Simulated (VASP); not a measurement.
# CoSn (P6/mmm) in VASP: further runs

CoSn is run at these levels: PBE; tasks: single point.

All numbers are computed with VASP 6.6.1; they aren't measurements. Logs are shortened: lines on timing, memory, paths and dates and some standing lists are left out, and cuts for length are marked.

## (1) The cell of the first run

The structure is hexagonal, space group P6/mmm (No. 191). Conventional cell: a = 5.246 Å, b = 5.246 Å, c = 4.188 Å, α = 90.00°, β = 90.00°, γ = 120.00°. Co (site symmetry mmm) has 6 Sn at 2.58 to 2.62 Å and 4 Co at 2.62 Å within 3.4 Å. Within 3.4 Å of Sn (site symmetry -6m2) lie 6 Co at 2.58 Å and 3 Sn at 3.03 Å. Sn (site symmetry 6/mmm) has 6 Co at 2.62 Å within 3.5 Å.

## (2) Single point, PBE, collinear spin, ferromagnetic start

File INCAR:

```
PREC     = Accurate       # precision mode
ENCUT    = 520            # plane-wave cutoff, eV
EDIFF    = 1E-6           # SCF threshold, eV
ISMEAR   = 0              # smearing method
SIGMA    = 0.1            # smearing width, eV
LREAL    = F              # projectors in reciprocal space
LASPH    = T              # aspherical terms in the spheres
NELM     = 150            # most SCF steps
ALGO     = Normal         # electronic algorithm
ISIF     = 2              # what is computed and relaxed
LWAVE    = F              # write WAVECAR
LCHARG   = F              # write CHGCAR
ISPIN    = 2              # spin polarisation
MAGMOM   = 3 3 3 0 0 0    # initial moments
LORBIT   = 11             # projections on sites
LMAXMIX  = 4              # l up to which the mixer works
GGA      = PE             # functional
NBANDS   = 48             # bands
```

File KPOINTS:

```
Automatic mesh
0
Gamma
  6 6 4
```

File POSCAR:

```
CoSn
1.0
    5.2460399276      0.0000000000      0.0000000000
   -2.6230199638      4.5432038466      0.0000000000
    0.0000000000      0.0000000000      4.1875903000
Co Sn
3 3
Direct
    0.0000000000      0.5000000000      0.0000000000
    0.5000000000      0.5000000000      0.0000000000
    0.5000000000      0.0000000000      0.0000000000
    0.6666666700      0.3333333300      0.5000000000
    0.3333333300      0.6666666700      0.5000000000
    0.0000000000      0.0000000000      0.0000000000
```

Potentials or basis: VASP PAW PBE potentials, release 64 (Co, Sn_d).

Started as:

```
> cat potpaw_PBE.64/Co/POTCAR potpaw_PBE.64/Sn_d/POTCAR > POTCAR
> mpirun -np 1 vasp_std > vasp.out
```

OUTCAR:

```text
PREC = Accurate
   ENCUT = 520
   EDIFF = 1E-6
   ISMEAR = 0
   LREAL = F
   LASPH = T
   NELM = 150
   ISIF = 2
   ISPIN = 2
   LORBIT = 11
   GGA = PE

 ion  position               nearest neighbor table
   1  0.000  0.500  0.000-   4 2.58   5 2.58   4 2.58   5 2.58   2 2.62   2 2.62   6 2.62   6 2.62
                             3 2.62   3 2.62
   2  0.500  0.500  0.000-   4 2.58   5 2.58   4 2.58   5 2.58   1 2.62   1 2.62   6 2.62   3 2.62
                             3 2.62   6 2.62
   3  0.500  0.000  0.000-   4 2.58   5 2.58   4 2.58   5 2.58   6 2.62   6 2.62   1 2.62   2 2.62
                             2 2.62   1 2.62
   4  0.667  0.333  0.500-   1 2.58   1 2.58   3 2.58   3 2.58   2 2.58   2 2.58   5 3.03   5 3.03
                             5 3.03   6 3.68   6 3.68   6 3.68   6 3.68   6 3.68   6 3.68
   5  0.333  0.667  0.500-   1 2.58   1 2.58   3 2.58   3 2.58   2 2.58   2 2.58   4 3.03   4 3.03
                             4 3.03   6 3.68   6 3.68   6 3.68   6 3.68   6 3.68   6 3.68
   6  0.000  0.000  0.000-   3 2.62   3 2.62   1 2.62   1 2.62   2 2.62   2 2.62   5 3.68   4 3.68
                             5 3.68   4 3.68   4 3.68   5 3.68   5 3.68   4 3.68   5 3.68   5 3.68

  LATTYP: Found a hexagonal cell.
 ALAT       =     5.2460399276
 C/A-ratio  =     0.7982383584

  Lattice vectors:

 A1 = (   5.2460399276,   0.0000000000,   0.0000000000)
 A2 = (  -2.6230199638,   4.5432038466,   0.0000000000)
 A3 = (   0.0000000000,   0.0000000000,   4.1875903000)

Analysis of symmetry for initial positions (statically):
=====================================================================
 Subroutine PRICEL returns:
 Original cell was already a primitive cell.

 Routine SETGRP: Setting up the symmetry group for a
 hexagonal supercell.

 Subroutine GETGRP returns: Found 24 space group operations
 (whereof 24 operations were pure point group operations)
 out of a pool of 24 trial point group operations.

The static configuration has the point symmetry D_6h.

Analysis of symmetry for dynamics (positions and initial velocities):
=====================================================================
 Subroutine PRICEL returns:
 Original cell was already a primitive cell.

 Routine SETGRP: Setting up the symmetry group for a
 hexagonal supercell.

 Subroutine GETGRP returns: Found 24 space group operations
 (whereof 24 operations were pure point group operations)
 out of a pool of 24 trial point group operations.

The dynamic configuration has the point symmetry D_6h.

Analysis of structural, dynamic, and magnetic symmetry:
[... 155 lines left out ...]

 number of electron      69.0000006 magnetization      -0.0005050

 Free energy of the ion-electron system (eV)
  ---------------------------------------------------
  ext. energy  EPLUGINS =         0.00000000
  ---------------------------------------------------
  free energy    TOTEN  =       -33.20933383 eV

  energy without entropy =      -33.19343176  energy(sigma->0) =      -33.20138279

 E-fermi :  10.2775     XC(G=0): -11.8620

 val. band max:       10.2718140477   @ k =   0.3333   0.1667   0.2500
 cond. band min:      10.3345894220   @ k =   0.1667   0.1667   0.0000
 fundamental gap:      0.0627753744
 Fermi energy:        10.2774851867

 spin component 1

 k-point     1 :       0.0000    0.0000    0.0000
  band No.  band energies     occupation
      1     -11.3072      1.00000
      2     -11.2669      1.00000
      3     -11.2669      1.00000
      4     -11.2002      1.00000
      5     -11.2002      1.00000
      6     -11.1619      1.00000
[... 1018 lines left out ...]
     45      19.8559      0.00000
     46      20.2644      0.00000
 Fermi energy:        10.2774851867

 spin component 2

 k-point     1 :       0.0000    0.0000    0.0000
  band No.  band energies     occupation
      1     -11.3072      1.00000
      2     -11.2670      1.00000
      3     -11.2670      1.00000
      4     -11.2002      1.00000
      5     -11.2002      1.00000
      6     -11.1619      1.00000
[... 1018 lines left out ...]
     45      19.8559      0.00000
     46      20.2643      0.00000
 [bands above 46 left out]

------------------------ aborting loop because EDIFF is reached ----------------------------------------

  FORCE on cell =-STRESS in cart. coord.  units (eV):
  Direction    XX          YY          ZZ          XY          YZ          ZX
  --------------------------------------------------------------------------------------
  -------------------------------------------------------------------------------------
  Total        2.5779785      2.5779785      2.2504952      0.0000000     -0.0000000      0.0000000
  in kB       41.3839439     41.3839439     36.1268986      0.0000000     -0.0000000      0.0000000
  external PRESSURE =      39.6315955 kB  Pullay stress =       0.0000000 kB

 VOLUME and BASIS-vectors are now :
 -----------------------------------------------------------------------------
  energy-cutoff  :      520.00
  volume of cell :       99.81
      direct lattice vectors                 reciprocal lattice vectors
     5.246039928  0.000000000  0.000000000     0.190619975  0.110054494  0.000000000
    -2.623019964  4.543203847  0.000000000     0.000000000  0.220108988  0.000000000
     0.000000000  0.000000000  4.187590300     0.000000000  0.000000000  0.238800821

 POSITION                                       TOTAL-FORCE (eV/Angst)
 -----------------------------------------------------------------------------------
     -1.31151      2.27160      0.00000         0.000000      0.000000      0.000000
      1.31151      2.27160      0.00000         0.000000      0.000000      0.000000
      2.62302      0.00000      0.00000         0.000000      0.000000      0.000000
      2.62302      1.51440      2.09380        -0.000000      0.000000      0.000000
     -0.00000      3.02880      2.09380         0.000000     -0.000000      0.000000
      0.00000      0.00000      0.00000         0.000000      0.000000      0.000000
 -----------------------------------------------------------------------------------
    total drift:                                0.000000     -0.000000     -0.000000

  FREE ENERGIE OF THE ION-ELECTRON SYSTEM (eV)
  ---------------------------------------------------
  free  energy   TOTEN  =       -33.2093338280 eV

  energy  without entropy=      -33.1934317557  energy(sigma->0) =      -33.20138279

 total charge

# of ion       s       p       d       tot
------------------------------------------
    1        0.405   0.473   7.485   8.364
    2        0.405   0.473   7.485   8.364
    3        0.405   0.473   7.485   8.364
    4        1.133   1.267  10.075  12.475
    5        1.133   1.267  10.075  12.475
    6        1.159   1.126  10.044  12.329
--------------------------------------------------
tot          4.642   5.079  52.648  62.369

 magnetization (x)

# of ion       s       p       d       tot
------------------------------------------
    1        0.000   0.000  -0.000  -0.000
    2        0.000   0.000  -0.000  -0.000
    3        0.000   0.000  -0.000  -0.000
    4        0.000   0.000   0.000   0.000
    5        0.000   0.000   0.000   0.000
    6       -0.000   0.000   0.000   0.000
--------------------------------------------------
tot          0.000   0.000  -0.000  -0.000
```

Wall time 4.9 min (1 thread of Intel Xeon Platinum 8259CL at 2.50GHz (Skylake/Cascade Lake), shared host); peak memory 0.33 GiB.

Results:

- Free energy: -33.2093 eV
- Pressure: 4.0 GPa
- Net moment: 0.00 μB per cell
- Valence electrons inside the program's atomic spheres: Co 8.36; Sn 12.47, 12.33 (each value once)

Caveat: the k points lie up to 0.38 Å⁻¹ apart; the moments typed at the start vanished in this run; spin-orbit coupling is left out, which moves the levels of the heavy elements.

## (3) Single point, PBE (biaxial strain in the a-b plane: -6.0 %, then relaxed in part)

File INCAR:

```
  PREC = Accurate
  ENCUT = 520
  EDIFF = 1E-6
  ISMEAR = 0
  SIGMA = 0.1
  LREAL = False
  LASPH = True
  NELM = 80
  ALGO = Fast
  ISIF = 2
  LWAVE = False
  LCHARG = False
  GGA = PE
  NBANDS = 44
```

File KPOINTS:

```
Automatic mesh
0
Gamma
  12 12 8
```

File POSCAR:

```
CoSn
1.0
    4.9787899011      0.0000000000      0.0000000000
   -2.4893949506      4.3117585345      0.0000000000
    0.0000000000      0.0000000000      4.3765908415
Co Sn
3 3
Direct
    0.0000000000      0.5000000000      0.0000000000
    0.5000000000      0.5000000000      0.0000000000
    0.5000000000      0.0000000000      0.0000000000
    0.6666666667      0.3333333333      0.5000000000
    0.3333333333      0.6666666667      0.5000000000
    0.0000000000      0.0000000000      0.0000000000
```

Potentials or basis: VASP PAW PBE potentials, release 64 (Co, Sn_d).

Started as:

```
> cat potpaw_PBE.64/Co/POTCAR potpaw_PBE.64/Sn_d/POTCAR > POTCAR
> mpirun -np 1 vasp_std > vasp.out
```

It took 8 min on 1 thread of Intel Xeon Platinum 8488C (Sapphire Rapids), shared host; peak memory 0.44 GiB.

Results (log left out):

| Property | Result |
| --- | --- |
| Free energy | -32.4492 eV |
| Pressure | 15.8 GPa |
| Band gap on the k mesh | zero (an odd number of electrons rules out a gap without spin polarisation) |

Stress tensor (GPa, compression positive):
```
23.78  0.00  0.00
 0.00 23.78  0.00
 0.00  0.00 -0.17
```

Levels at points of the mesh, in eV from the Fermi level:
```tsv
k point	band 31	band 32	band 33	band 34	band 35	band 36	band 37	band 38
(0.00, 0.00, 0.00)	-0.38	-0.38	-0.20	-0.20	0.83	0.86	1.52	1.52
(0.50, 0.00, 0.00)	-0.63	-0.34	-0.24	0.73	0.94	1.50	1.59	2.05
(0.00, 0.00, 0.50)	-1.00	-0.43	-0.33	-0.33	-0.26	-0.26	0.18	0.83
(0.50, 0.00, 0.50)	-1.02	-0.83	-0.54	-0.33	-0.30	0.02	0.54	1.70
```

Caveat: the cell differs from its parent crystal (biaxial strain in the a-b plane: -6.0 %, then relaxed in part); the stress differs along the axes, from -0 to 24 GPa; spin-orbit coupling is left out, which moves the levels of the heavy elements; the run has no spin polarisation. Spin polarisation is off, so any magnetic state and its effect on volume and gap are missing.

The gap in the log of VASP goes by the Fermi energy; the results here count the filled bands.